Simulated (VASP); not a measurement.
# NbN (Fm-3m) in VASP: notebook

The runs below take NbN through single point, with LDA+U.

Everything below comes from runs of VASP 6.6.1. Logs are shortened: lines on timing, memory, paths and dates and some standing lists are left out, and cuts for length are marked.

## 1. The cell of the first run

Symmetry: Fm-3m, No. 225, cubic system. Conventional cell: a = 4.389 Å, b = 4.389 Å, c = 4.389 Å, α = 90.00°, β = 90.00°, γ = 90.00°. Nb (site symmetry m-3m) has 6 N at 2.19 Å within 2.9 Å. Within 2.9 Å of N (site symmetry m-3m) lie 6 Nb at 2.19 Å.

## 2. Single point, LDA+U, collinear spin

INCAR reads:

```
ALGO = Normal ; EDIFF = 1E-6
ENCUT = 600 ; GGA = CA
GGA_COMPAT = False ; ISIF = 2
ISMEAR = 0 ; ISPIN = 2
LASPH = True ; LCHARG = False
LDAU = True ; LDAUJ = 0 0
LDAUL = 2 -1 ; LDAUPRINT = 1
LDAUTYPE = 2 ; LDAUU = 3 0
LMAXMIX = 4 ; LORBIT = 11
LREAL = False ; LWAVE = False
MAGMOM = 2 0 ; NBANDS = 20
NELM = 200 ; PREC = Accurate
SIGMA = 0.05
```

KPOINTS reads:

```
k-points
0
Gamma
  7 7 7
```

POSCAR reads:

```
NbN
1.0
    0.0000000000      2.1945007300      2.1945007300
    2.1945007300      0.0000000000      2.1945007300
    2.1945007300      2.1945007300      0.0000000000
Nb N
1 1
Direct
    0.5000000000      0.5000000000      0.5000000000
    0.0000000000      0.0000000000      0.0000000000
```

Potentials or basis: VASP PAW LDA potentials, release 64 (Nb_sv, N).

Command:

```bash
$ cat potpaw_LDA.64/Nb_sv/POTCAR potpaw_LDA.64/N/POTCAR > POTCAR
$ mpirun -np 1 vasp_std > vasp.out
```

OUTCAR:

```text
EDIFF = 1E-6
   ENCUT = 600
   GGA = CA
   ISIF = 2
   ISMEAR = 0
   ISPIN = 2
   LASPH = True
   LORBIT = 11
   LREAL = False
   NELM = 200
   PREC = Accurate

 ion  position               nearest neighbor table
   1  0.500  0.500  0.500-   2 2.19   2 2.19   2 2.19   2 2.19   2 2.19   2 2.19
   2  0.000  0.000  0.000-   1 2.19   1 2.19   1 2.19   1 2.19   1 2.19   1 2.19

  LATTYP: Found a face centered cubic cell.
 ALAT       =     4.3890014600

  Lattice vectors:

 A1 = (   0.0000000000,   2.1945007300,   2.1945007300)
 A2 = (   2.1945007300,   0.0000000000,   2.1945007300)
 A3 = (   2.1945007300,   2.1945007300,   0.0000000000)

Analysis of symmetry for initial positions (statically):
=====================================================================
 Subroutine PRICEL returns:
 Original cell was already a primitive cell.

 Routine SETGRP: Setting up the symmetry group for a
 face centered cubic supercell.

 Subroutine GETGRP returns: Found 48 space group operations
 (whereof 48 operations were pure point group operations)
 out of a pool of 48 trial point group operations.

The static configuration has the point symmetry O_h .

Analysis of symmetry for dynamics (positions and initial velocities):
=====================================================================
 Subroutine PRICEL returns:
 Original cell was already a primitive cell.

 Routine SETGRP: Setting up the symmetry group for a
 face centered cubic supercell.

 Subroutine GETGRP returns: Found 48 space group operations
 (whereof 48 operations were pure point group operations)
 out of a pool of 48 trial point group operations.

The dynamic configuration has the point symmetry O_h .

Analysis of structural, dynamic, and magnetic symmetry:
=====================================================================
 Subroutine PRICEL returns:
 Original cell was already a primitive cell.

 Routine SETGRP: Setting up the symmetry group for a
 face centered cubic supercell.

 Subroutine GETGRP returns: Found 48 space group operations
 (whereof 48 operations were pure point group operations)
 out of a pool of 48 trial point group operations.

The overall configuration has the point symmetry O_h .

 Subroutine INISYM returns: Found 48 space group operations
 (whereof 48 operations are pure point group operations),
 and found     1 'primitive' translations

----------------------------------------------------------------------------------------

                                     Primitive cell

  volume of cell :      21.1367

  direct lattice vectors                    reciprocal lattice vectors
     0.000000000  2.194500730  2.194500730    -0.227842257  0.227842257  0.227842257
     2.194500730  0.000000000  2.194500730     0.227842257 -0.227842257  0.227842257
     2.194500730  2.194500730  0.000000000     0.227842257  0.227842257 -0.227842257

  length of vectors
     3.103492695  3.103492695  3.103492695     0.394634366  0.394634366  0.394634366

  position of ions in fractional coordinates (direct lattice)
     0.500000000  0.500000000  0.500000000
     0.000000000  0.000000000  0.000000000

  ion indices of the primitive-cell ions
   primitive index   ion index
                 1           1
                 2           2

----------------------------------------------------------------------------------------

 KPOINTS: k-points

Automatic generation of k-mesh.
 Grid dimensions read from file:
 generate k-points for:    7    7    7

 Generating k-lattice:

[... 57 lines left out ...]
   LREAL  =      F    real-space projection
[... 7 lines left out ...]
   TEBEG  =    0.0;   TEEND  =   0.0 temperature during run
   PSTRESS=    0.0 pullay stress
   NELECT =      18.0000    total number of electrons
   NUPDOWN=      -1.0000    fix difference up-down
   EMIN   =  10.00;   EMAX   =-10.00  energy-range for DOS
   EFERMI =   0.00;   METHOD = LEGACY
   ISMEAR =     0;   SIGMA  =   0.05  broadening in eV -4-tet -1-fermi 0-gaus
   EFERMI_NEDOS =   21; number of points for ismear=-14 and -15
   IALGO  =     38    algorithm
   IMIX   =      4    mixing-type and parameters
     AMIX     =   0.40;   BMIX     =  1.00
     AMIX_MAG =   1.60;   BMIX_MAG =  1.00
  volume/ion in A,a.u.               =      10.57        71.32
  Fermi-wavevector in a.u.,A,eV,Ry     =   1.551744  2.932370 32.761576  2.407908
  Thomas-Fermi vector in A             =   2.656219
   LORBIT       =     11    0 simple, 1 ext, 2 COOP (PROOUT), +10 PAW based schemes
 LDA+U is selected, type is set to LDAUTYPE =  2
   angular momentum for each species LDAUL =     2   -1
   U (eV)           for each species LDAUU =   3.0  0.0
   J (eV)           for each species LDAUJ =   0.0  0.0
   GGA     = CA    functional components
   LHFCALC =     F    Hartree Fock is set to
   AEXX    =    0.0000 exact exchange contribution
   IVDW    =     0    specifies the selected vdW correction
   LEPSILON=     F    determine dielectric tensor
   LRPA    =     F    only Hartree local field effects (RPA)
 spin polarized calculation
 Gauss-broadening in eV      SIGMA  =   0.05
  energy-cutoff  :      600.00
  volume of cell :       21.14
 maximum number of plane-waves:       725
 NGX is ok and might be reduce to    28

 number of electron      18.0000000 magnetization       2.0000000

atom =   1  type =  1  l = 2

 onsite density matrix

spin component  1

  0.2413 -0.0000  0.0000  0.0000 -0.0000
 -0.0000  0.2413  0.0000  0.0000  0.0000
  0.0000  0.0000  0.1765  0.0000 -0.0000
  0.0000  0.0000  0.0000  0.2413  0.0000
 -0.0000  0.0000 -0.0000  0.0000  0.1765

spin component  2

  0.2706 -0.0000  0.0000  0.0000 -0.0000
 -0.0000  0.2706  0.0000  0.0000  0.0000
  0.0000  0.0000  0.1789  0.0000 -0.0000
  0.0000  0.0000  0.0000  0.2706  0.0000
 -0.0000  0.0000 -0.0000  0.0000  0.1789

 occupancies and eigenvectors

  o =  0.1765  v =  0.0000 -0.0000  0.0774 -0.0000 -0.9970  0.0000  0.0000  0.0000  0.0000  0.0000      0.0000  0.0000  0.0000  0.0000  0.0000  0.0000  0.0000  0.0000  0.0000  0.0000
  o =  0.1765  v =  0.0000  0.0000  0.9970  0.0000  0.0774  0.0000  0.0000  0.0000  0.0000  0.0000      0.0000  0.0000  0.0000  0.0000  0.0000  0.0000  0.0000  0.0000  0.0000  0.0000
  o =  0.1789  v =  0.0000  0.0000  0.0000  0.0000  0.0000  0.0000  0.0000  0.0041  0.0000  1.0000      0.0000  0.0000  0.0000  0.0000  0.0000  0.0000  0.0000  0.0000  0.0000  0.0000
  o =  0.1789  v =  0.0000  0.0000  0.0000  0.0000  0.0000  0.0000 -0.0000 -1.0000  0.0000  0.0041      0.0000  0.0000  0.0000  0.0000  0.0000  0.0000  0.0000  0.0000  0.0000  0.0000
  o =  0.2413  v =  0.0000 -0.6735  0.0000  0.7392  0.0000  0.0000  0.0000  0.0000  0.0000  0.0000      0.0000  0.0000  0.0000  0.0000  0.0000  0.0000  0.0000  0.0000  0.0000  0.0000
  o =  0.2413  v =  0.0000  0.7392 -0.0000  0.6735 -0.0000  0.0000  0.0000  0.0000  0.0000  0.0000      0.0000  0.0000  0.0000  0.0000  0.0000  0.0000  0.0000  0.0000  0.0000  0.0000
  o =  0.2413  v =  1.0000  0.0000  0.0000  0.0000  0.0000  0.0000  0.0000  0.0000  0.0000  0.0000      0.0000  0.0000  0.0000  0.0000  0.0000  0.0000  0.0000  0.0000  0.0000  0.0000
  o =  0.2706  v =  0.0000  0.0000  0.0000  0.0000  0.0000  0.0000 -0.9633  0.0000 -0.2685  0.0000      0.0000  0.0000  0.0000  0.0000  0.0000  0.0000  0.0000  0.0000  0.0000  0.0000
  o =  0.2706  v =  0.0000  0.0000  0.0000  0.0000  0.0000  0.0000 -0.2685  0.0000  0.9633 -0.0000      0.0000  0.0000  0.0000  0.0000  0.0000  0.0000  0.0000  0.0000  0.0000  0.0000
  o =  0.2706  v =  0.0000  0.0000  0.0000  0.0000  0.0000  1.0000  0.0000  0.0000  0.0000  0.0000      0.0000  0.0000  0.0000  0.0000  0.0000  0.0000  0.0000  0.0000  0.0000  0.0000

 number of electron      17.9999999 magnetization      -0.1111672

 Free energy of the ion-electron system (eV)
  ---------------------------------------------------
  ext. energy  EPLUGINS =         0.00000000
  ---------------------------------------------------
  free energy    TOTEN  =       -20.14951803 eV

  energy without entropy =      -20.14780107  energy(sigma->0) =      -20.14865955

 E-fermi :  14.2001     XC(G=0): -13.6630

 val. band max:       14.1180051287   @ k =  -0.2857   0.1429   0.0000
 cond. band min:      14.2142502980   @ k =   0.2857   0.0000   0.0000
 fundamental gap:      0.0962451693
 Fermi energy:        14.2001221806

 spin component 1

 k-point     1 :       0.0000    0.0000    0.0000
  band No.  band energies     occupation
      1     -42.4520      1.00000
      2     -18.2427      1.00000
      3     -18.2427      1.00000
      4     -18.2427      1.00000
      5      -3.4336      1.00000
      6      10.7061      1.00000
[... 436 lines left out ...]
      6       7.1082      1.00000
[... 12 lines left out ...]
     19      33.6132      0.00000
     20      37.8649      0.00000
 Fermi energy:        14.2001221806

 spin component 2

 k-point     1 :       0.0000    0.0000    0.0000
  band No.  band energies     occupation
      1     -42.5099      1.00000
      2     -18.3052      1.00000
      3     -18.3052      1.00000
      4     -18.3052      1.00000
      5      -3.4462      1.00000
      6      10.7009      1.00000
[... 449 lines left out ...]
     19      33.5500      0.00000
     20      37.8263      0.00000

------------------------ aborting loop because EDIFF is reached ----------------------------------------

  FORCE on cell =-STRESS in cart. coord.  units (eV):
  Direction    XX          YY          ZZ          XY          YZ          ZX
  --------------------------------------------------------------------------------------
  -------------------------------------------------------------------------------------
  Total       -0.0585197     -0.0585197     -0.0585197      0.0000000      0.0000000      0.0000000
  in kB       -4.4358372     -4.4358372     -4.4358372      0.0000000      0.0000000      0.0000000
  external PRESSURE =      -4.4358372 kB  Pullay stress =       0.0000000 kB

 VOLUME and BASIS-vectors are now :
 -----------------------------------------------------------------------------
  energy-cutoff  :      600.00
  volume of cell :       21.14
      direct lattice vectors                 reciprocal lattice vectors
     0.000000000  2.194500730  2.194500730    -0.227842257  0.227842257  0.227842257
     2.194500730  0.000000000  2.194500730     0.227842257 -0.227842257  0.227842257
     2.194500730  2.194500730  0.000000000     0.227842257  0.227842257 -0.227842257

 POSITION                                       TOTAL-FORCE (eV/Angst)
 -----------------------------------------------------------------------------------
      2.19450      2.19450      2.19450         0.000000      0.000000      0.000000
      0.00000      0.00000      0.00000        -0.000000     -0.000000     -0.000000
 -----------------------------------------------------------------------------------
    total drift:                                0.000000      0.000000      0.000000

  FREE ENERGIE OF THE ION-ELECTRON SYSTEM (eV)
  ---------------------------------------------------
  free  energy   TOTEN  =       -20.1495180309 eV

  energy  without entropy=      -20.1478010714  energy(sigma->0) =      -20.14865955

 total charge

# of ion       s       p       d       tot
------------------------------------------
    1        2.162   6.067   2.217  10.447
    2        1.221   2.515   0.000   3.735
--------------------------------------------------
tot          3.383   8.582   2.217  14.182

 magnetization (x)

# of ion       s       p       d       tot
------------------------------------------
    1       -0.000  -0.000  -0.092  -0.092
    2        0.000   0.002   0.000   0.003
--------------------------------------------------
tot          0.000   0.002  -0.092  -0.090
```

Wall time 67 s (1 thread of Intel Xeon 8259CL, shared host); peak memory 0.16 GiB.

What came out:

| Quantity | Value |
| --- | --- |
| Free energy | -20.1495 eV |
| Pressure | -0.4 GPa |
| Net moment | -0.11 μB per cell |
| Site moments | Nb -0.09; N +0.00 μB |
| Valence electrons inside the program's atomic spheres | Nb 10.45; N 3.73 |

Levels at points of the mesh, in eV from the Fermi level:
Spin up:
| k point | band 7 | band 8 | band 9 | band 10 | band 11 | band 12 |
| --- | --- | --- | --- | --- | --- | --- |
| (0.00, 0.00, 0.00) | -3.49 | -3.49 | -1.93 | -1.93 | -1.93 | 0.12 |
Spin down:
```tsv
k point	band 6	band 7	band 8	band 9	band 10	band 11	band 12	band 13
(0.00, 0.00, 0.00)	-3.50	-3.50	-3.50	-2.06	-2.06	-2.06	0.07	0.07
```

Eigenvalues of the final occupation matrices:
```csv
site,spin,trace,eigenvalues
site 1 d,1,1.08,0.18 0.18 0.24 0.24 0.24
site 1 d,2,1.17,0.18 0.18 0.27 0.27 0.27
```

Caveat: a moment this small can come from the mesh or the smearing.

## 3. Single point, LDA+U, collinear spin

INCAR reads:

```
SYSTEM = NbN
PREC     = Accurate       ! precision mode
ENCUT    = 600            ! plane-wave cutoff, eV
EDIFF    = 1E-6           ! SCF threshold, eV
ISMEAR   = 0              ! smearing method
SIGMA    = 0.05           ! smearing width, eV
LREAL    = .False.        ! projectors in reciprocal space
LASPH    = .True.         ! aspherical terms in the spheres
NELM     = 200            ! most SCF steps
ALGO     = Normal         ! electronic algorithm
ISIF     = 2              ! what is computed and relaxed
LWAVE    = .False.        ! write WAVECAR
LCHARG   = .False.        ! write CHGCAR
ISPIN    = 2              ! spin polarisation
MAGMOM   = -0.06 0.01     ! initial moments
LORBIT   = 11             ! projections on sites
LMAXMIX  = 4              ! l up to which the mixer works
LDAU     = .True.         ! DFT+U
LDAUTYPE = 2            
LDAUL    = 2 -1           ! shell
LDAUU    = 3 0            ! U, eV
LDAUJ    = 0 0          
LDAUPRINT= 1            
NBANDS   = 20             ! bands
GGA_COMPAT= .False.
```

KPOINTS reads:

```
regular mesh
0
Gamma
  7 7 7
  0 0 0
```

POSCAR is that of step 2.

Potentials or basis: VASP PAW LDA potentials, release 64 (Nb_sv, N).

Command:

```bash
$ cat potpaw_LDA.64/Nb_sv/POTCAR potpaw_LDA.64/N/POTCAR > POTCAR
$ mpirun -np 1 vasp_std > vasp.out
```

Run time: 60 s. Hardware: 1 thread of Intel Xeon 8259CL, shared host; peak memory 0.16 GiB.

The run converged. Its results:

```yaml
Free_energy: -20.1489 eV
Pressure: -0.4 GPa
Band_gap_on_the_k_mesh: zero (filled and empty bands overlap)
Net_moment: 0.00 μB per cell
Valence_electrons_inside_the_program's_atomic_spheres: Nb 10.45; N 3.73
```

Levels at points of the mesh, in eV from the Fermi level:
Spin up:
```
           k point  band 7  band 8  band 9  band 10  band 11  band 12
(0.00, 0.00, 0.00)   -3.49   -3.49   -1.98    -1.98    -1.98     0.11
```
Spin down:
```tsv
k point	band 7	band 8	band 9	band 10	band 11	band 12
(0.00, 0.00, 0.00)	-3.49	-3.49	-1.98	-1.98	-1.98	0.11
```

Eigenvalues of the final occupation matrices:
```csv
site,spin,trace,eigenvalues
site 1 d,1,1.12,0.18 0.18 0.26 0.26 0.26
site 1 d,2,1.12,0.18 0.18 0.26 0.26 0.26
```

The gap in the log of VASP goes by the Fermi energy; the results here count the filled bands.